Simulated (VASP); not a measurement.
# Ta2SiO3 (P4/mmm) in VASP: single point with PBE

Aim: the single point of Ta2SiO3 with PBE.

Program: VASP 6.6.1. These are calculated values, not measurements. Logs are shortened: lines on timing, memory, paths and dates and some standing lists are left out, and cuts for length are marked.

**1. The cell of the first run**

The structure is tetragonal, space group P4/mmm (No. 123). The conventional cell has a = 2.720 Å, b = 2.720 Å, c = 12.468 Å, α = 90.00°, β = 90.00°, γ = 90.00°. Ta (site symmetry 4mm) has 8 O at 2.17 to 2.40 Å and 5 Ta at 2.72 to 2.87 Å within 2.9 Å. Within 3.6 Å of Si (site symmetry 4/mmm) lie 4 Si at 2.72 Å. O (site symmetry 4mm) has 4 Ta at 2.17 Å and 5 O at 2.45 to 2.72 Å within 2.9 Å. O (site symmetry 4/mmm) has 8 Ta at 2.40 Å and 6 O at 2.45 to 2.72 Å within 3.2 Å.

The cell was generated, and may not be a known phase.

**2. Single point, PBE, collinear spin**

File INCAR:

```
PREC = Accurate
ENCUT = 700
EDIFF = 1E-6
ISMEAR = 0
SIGMA = 0.1
LREAL = F
LASPH = T
NELM = 200
ALGO = Normal
ISIF = 2
LWAVE = F
LCHARG = F
ISPIN = 2
MAGMOM = 1 1 0 0 0 0
LORBIT = 11
LMAXMIX = 4
GGA = PE
NBANDS = 37
GGA_COMPAT = F
```

File KPOINTS:

```
regular mesh
0
Gamma
  6 6 2
```

File POSCAR:

```
Ta2SiO3
1.0
    2.7196641949      0.0000000000      0.0000000000
    0.0000000000      2.7196641949      0.0000000000
    0.0000000000      0.0000000000     12.4682957362
Ta Si O
2 1 3
Direct
    0.5000000000      0.5000000000      0.3848827452
    0.5000000000      0.5000000000      0.6151172548
    0.5000000000      0.5000000000      0.0000000000
    0.0000000000      0.0000000000      0.6963970722
    0.0000000000      0.0000000000      0.3036029278
    0.0000000000      0.0000000000      0.5000000000
```

Potentials or basis: VASP PAW PBE potentials, release 64 (Ta_sv_GW, Si, O).

The run is started by

```
$ cat potpaw_PBE.64/Ta_sv_GW/POTCAR potpaw_PBE.64/Si/POTCAR potpaw_PBE.64/O/POTCAR > POTCAR
$ mpirun -np 1 vasp_std > vasp.out
```

OUTCAR:

```text
PREC = Accurate
   ENCUT = 700
   EDIFF = 1E-6
   ISMEAR = 0
   LREAL = F
   LASPH = T
   NELM = 200
   ISIF = 2
   ISPIN = 2
   LORBIT = 11
   GGA = PE

 ion  position               nearest neighbor table
   1  0.500  0.500  0.385-   5 2.17   5 2.17   5 2.17   5 2.17   6 2.40   6 2.40   6 2.40   6 2.40
                             2 2.87
   2  0.500  0.500  0.615-   4 2.17   4 2.17   4 2.17   4 2.17   6 2.40   6 2.40   6 2.40   6 2.40
                             1 2.87
   3  0.500  0.500  0.000-
   4  0.000  0.000  0.696-   2 2.17   2 2.17   2 2.17   2 2.17
   5  0.000  0.000  0.304-   1 2.17   1 2.17   1 2.17   1 2.17
   6  0.000  0.000  0.500-   1 2.40   2 2.40   1 2.40   2 2.40   1 2.40   2 2.40   1 2.40   2 2.40

  LATTYP: Found a simple tetragonal cell.
 ALAT       =     2.7196641949
 C/A-ratio  =     4.5844982478

  Lattice vectors:

 A1 = (   2.7196641949,   0.0000000000,   0.0000000000)
 A2 = (   0.0000000000,   2.7196641949,   0.0000000000)
 A3 = (   0.0000000000,   0.0000000000,  12.4682957362)

Analysis of symmetry for initial positions (statically):
=====================================================================
 Subroutine PRICEL returns:
 Original cell was already a primitive cell.

 Routine SETGRP: Setting up the symmetry group for a
 simple tetragonal supercell.

 Subroutine GETGRP returns: Found 16 space group operations
 (whereof 16 operations were pure point group operations)
 out of a pool of 16 trial point group operations.

The static configuration has the point symmetry D_4h.

Analysis of symmetry for dynamics (positions and initial velocities):
=====================================================================
 Subroutine PRICEL returns:
 Original cell was already a primitive cell.

 Routine SETGRP: Setting up the symmetry group for a
 simple tetragonal supercell.

 Subroutine GETGRP returns: Found 16 space group operations
 (whereof 16 operations were pure point group operations)
 out of a pool of 16 trial point group operations.

The dynamic configuration has the point symmetry D_4h.

Analysis of structural, dynamic, and magnetic symmetry:
=====================================================================
 Subroutine PRICEL returns:
 Original cell was already a primitive cell.

 Routine SETGRP: Setting up the symmetry group for a
 simple tetragonal supercell.

 Subroutine GETGRP returns: Found 16 space group operations
 (whereof 16 operations were pure point group operations)
 out of a pool of 16 trial point group operations.

The overall configuration has the point symmetry D_4h.

 Subroutine INISYM returns: Found 16 space group operations
 (whereof 16 operations are pure point group operations),
 and found     1 'primitive' translations

----------------------------------------------------------------------------------------

                                     Primitive cell

  volume of cell :      92.2227

  direct lattice vectors                    reciprocal lattice vectors
     2.719664195  0.000000000  0.000000000     0.367692453  0.000000000  0.000000000
     0.000000000  2.719664195  0.000000000     0.000000000  0.367692453  0.000000000
     0.000000000  0.000000000 12.468295736     0.000000000  0.000000000  0.080203423

  length of vectors
     2.719664195  2.719664195 12.468295736     0.367692453  0.367692453  0.080203423

  position of ions in fractional coordinates (direct lattice)
     0.500000000  0.500000000  0.384882745
     0.500000000  0.500000000  0.615117255
     0.500000000  0.500000000  0.000000000
     0.000000000  0.000000000  0.696397072
     0.000000000  0.000000000  0.303602928
     0.000000000  0.000000000  0.500000000

  ion indices of the primitive-cell ions
   primitive index   ion index
                 1           1
                 2           2
                 3           3
                 4           4
                 5           5
[... 34 lines left out ...]
  0.166667  0.166667  0.000000      4.000000
  0.333333  0.166667  0.000000      8.000000
[... 12 lines left out ...]
  0.500000  0.333333  0.500000      4.000000
  0.500000  0.500000  0.500000      1.000000
   k-points           NKPTS =     20   k-points in BZ     NKDIM =     20   number of bands    NBANDS=     37
   number of dos      NEDOS =    301   number of ions     NIONS =      6
   total plane-waves  NPLWV =  62208
   dimension x,y,z NGX =    24 NGY =   24 NGZ =  108
   dimension x,y,z NGXF=    48 NGYF=   48 NGZF=  216
   ions per type =               2   1   3
   NGX,Y,Z   is equivalent  to a cutoff of  14.67, 14.67, 14.40 a.u.
   NGXF,Y,Z  is equivalent  to a cutoff of  29.34, 29.34, 28.80 a.u.
 SYSTEM =  unknown system
   PREC   = accura    normal or accurate (medium, high low for compatibility)
   ISTART =      0    job   : 0-new  1-cont  2-samecut
   ICHARG =      2    charge: 1-file 2-atom 10-const
   ISPIN  =      2    spin polarized calculation?
   LNONCOLLINEAR =      F non collinear calculations
   LSORBIT =      F    spin-orbit coupling
   LASPH  =      T    aspherical Exc in radial PAW
   ENCUT  =  700.0 eV  51.45 Ry    7.17 a.u.   5.87  5.87 26.90*2*pi/ulx,y,z
   NELM   =    200;   NELMIN=  2; NELMDL= -5     # of ELM steps
   EDIFF  = 0.1E-05   stopping-criterion for ELM
   LREAL  =      F    real-space projection
   EDIFFG = 0.1E-04   stopping-criterion for IOM
   NSW    =      0    number of steps for IOM
   IBRION =     -1    ionic relax: 0-MD 1-quasi-New 2-CG
   NFREE  =      0    steps in history (QN), initial steepest desc. (CG)
   ISIF   =      2    stress and relaxation
   ISYM   =      2    0-nonsym 1-usesym 2-fastsym
   POTIM  = 0.5000    time-step for ionic-motion
   TEBEG  =    0.0;   TEEND  =   0.0 temperature during run
   PSTRESS=    0.0 pullay stress
   NELECT =      48.0000    total number of electrons
   NUPDOWN=      -1.0000    fix difference up-down
   EMIN   =  10.00;   EMAX   =-10.00  energy-range for DOS
   EFERMI =   0.00;   METHOD = LEGACY
   ISMEAR =     0;   SIGMA  =   0.10  broadening in eV -4-tet -1-fermi 0-gaus
   EFERMI_NEDOS =   21; number of points for ismear=-14 and -15
   IALGO  =     38    algorithm
   IMIX   =      4    mixing-type and parameters
     AMIX     =   0.40;   BMIX     =  1.00
     AMIX_MAG =   1.60;   BMIX_MAG =  1.00
  volume/ion in A,a.u.               =      15.37       103.72
  Fermi-wavevector in a.u.,A,eV,Ry     =   1.316869  2.488522 23.594474  1.734145
  Thomas-Fermi vector in A             =   2.446951
   LORBIT       =     11    0 simple, 1 ext, 2 COOP (PROOUT), +10 PAW based schemes
   GGA     = PE    functional components
   LHFCALC =     F    Hartree Fock is set to
   AEXX    =    0.0000 exact exchange contribution
   IVDW    =     0    specifies the selected vdW correction
   LEPSILON=     F    determine dielectric tensor
   LRPA    =     F    only Hartree local field effects (RPA)
 spin polarized calculation
 Gauss-broadening in eV      SIGMA  =   0.10
  energy-cutoff  :      700.00
  volume of cell :       92.22
 maximum number of plane-waves:      3936
 NGX is ok and might be reduce to    24

 number of electron      47.9999991 magnetization       0.0278138

 number of electron      47.9999991 magnetization      -0.0720015

 Free energy of the ion-electron system (eV)
  ---------------------------------------------------
  ext. energy  EPLUGINS =         0.00000000
  ---------------------------------------------------
  free energy    TOTEN  =       -56.14290863 eV

  energy without entropy =      -56.13554433  energy(sigma->0) =      -56.13922648

 E-fermi :   6.4329     XC(G=0): -10.3262

 val. band max:        6.3523613421   @ k =   0.3333   0.0000   0.0000
 cond. band min:       6.4610690083   @ k =   0.5000   0.0000   0.5000
 fundamental gap:      0.1087076662
 Fermi energy:         6.4329058194

 spin component 1

 k-point     1 :       0.0000    0.0000    0.0000
  band No.  band energies     occupation
      1     -62.7673      1.00000
      2     -62.7417      1.00000
      3     -29.5784      1.00000
      4     -29.1172      1.00000
      5     -28.7001      1.00000
      6     -28.7001      1.00000
[... 769 lines left out ...]
     35      13.7123      0.00000
     36      14.7532      0.00000
 Fermi energy:         6.4329058194

 spin component 2

 k-point     1 :       0.0000    0.0000    0.0000
  band No.  band energies     occupation
      1     -62.7673      1.00000
      2     -62.7416      1.00000
      3     -29.5783      1.00000
      4     -29.1171      1.00000
      5     -28.7000      1.00000
      6     -28.7000      1.00000
[... 769 lines left out ...]
     35      13.7125      0.00000
     36      14.6482      0.00000
 [bands above 36 left out]

------------------------ aborting loop because EDIFF is reached ----------------------------------------

  FORCE on cell =-STRESS in cart. coord.  units (eV):
  Direction    XX          YY          ZZ          XY          YZ          ZX
  --------------------------------------------------------------------------------------
  -------------------------------------------------------------------------------------
  Total       -0.0188493     -0.0188493      0.0358954      0.0000000     -0.0000000      0.0000000
  in kB       -0.3274674     -0.3274674      0.6236087      0.0000000     -0.0000000      0.0000000
  external PRESSURE =      -0.0104420 kB  Pullay stress =       0.0000000 kB

 VOLUME and BASIS-vectors are now :
 -----------------------------------------------------------------------------
  energy-cutoff  :      700.00
  volume of cell :       92.22
      direct lattice vectors                 reciprocal lattice vectors
     2.719664195  0.000000000  0.000000000     0.367692453  0.000000000  0.000000000
     0.000000000  2.719664195  0.000000000     0.000000000  0.367692453  0.000000000
     0.000000000  0.000000000 12.468295736     0.000000000  0.000000000  0.080203423

 POSITION                                       TOTAL-FORCE (eV/Angst)
 -----------------------------------------------------------------------------------
      1.35983      1.35983      4.79883         0.000000      0.000000      0.012786
      1.35983      1.35983      7.66946         0.000000     -0.000000     -0.012786
      1.35983      1.35983      0.00000         0.000000     -0.000000      0.000000
      0.00000      0.00000      8.68288        -0.000000     -0.000000      0.016776
      0.00000      0.00000      3.78541         0.000000     -0.000000     -0.016776
      0.00000      0.00000      6.23415         0.000000     -0.000000      0.000000
 -----------------------------------------------------------------------------------
    total drift:                                0.000000     -0.000000      0.000000

  FREE ENERGIE OF THE ION-ELECTRON SYSTEM (eV)
  ---------------------------------------------------
  free  energy   TOTEN  =       -56.1429086342 eV

  energy  without entropy=      -56.1355443260  energy(sigma->0) =      -56.13922648

 total charge

# of ion       s       p       d       f       tot
--------------------------------------------------
    1        3.021   6.031   2.451   0.120  11.623
    2        3.021   6.031   2.451   0.120  11.623
    3        0.875   0.629   0.000   0.000   1.504
    4        1.563   3.454   0.000   0.000   5.017
    5        1.563   3.454   0.000   0.000   5.017
    6        1.566   3.426   0.000   0.000   4.992
--------------------------------------------------
tot         11.609  23.027   4.903   0.240  39.778

 magnetization (x)

# of ion       s       p       d       f       tot
--------------------------------------------------
    1        0.000  -0.000  -0.000  -0.000  -0.000
    2        0.000  -0.000  -0.000  -0.000  -0.000
    3       -0.000  -0.018   0.000   0.000  -0.018
    4       -0.000  -0.001   0.000   0.000  -0.001
    5       -0.000  -0.001   0.000   0.000  -0.001
    6        0.000   0.000   0.000   0.000   0.000
--------------------------------------------------
tot         -0.001  -0.019  -0.000  -0.000  -0.020
```

It took 5.6 min on 1 thread of AMD EPYC 7R43 (Zen 3), shared host; peak memory 0.34 GiB.

Results:

```yaml
Free_energy: -56.1429 eV
Pressure: 0.0 GPa
Largest_force: 0.017 eV/Å
Net_moment: -0.07 μB per cell
Valence_electrons_inside_the_program's_atomic_spheres: Ta 11.62; Si 1.50; O 5.02, 4.99 (each value once)
```

Forces in eV/Å, atoms in the order of the input:
```
Ta   0.000  0.000  0.013
Ta   0.000  0.000 -0.013
Si   0.000  0.000  0.000
O    0.000  0.000  0.017
O    0.000  0.000 -0.017
O    0.000  0.000  0.000
```

Caveat: the k points lie up to 0.39 Å⁻¹ apart; spin-orbit coupling is left out, which moves the levels of the heavy elements.
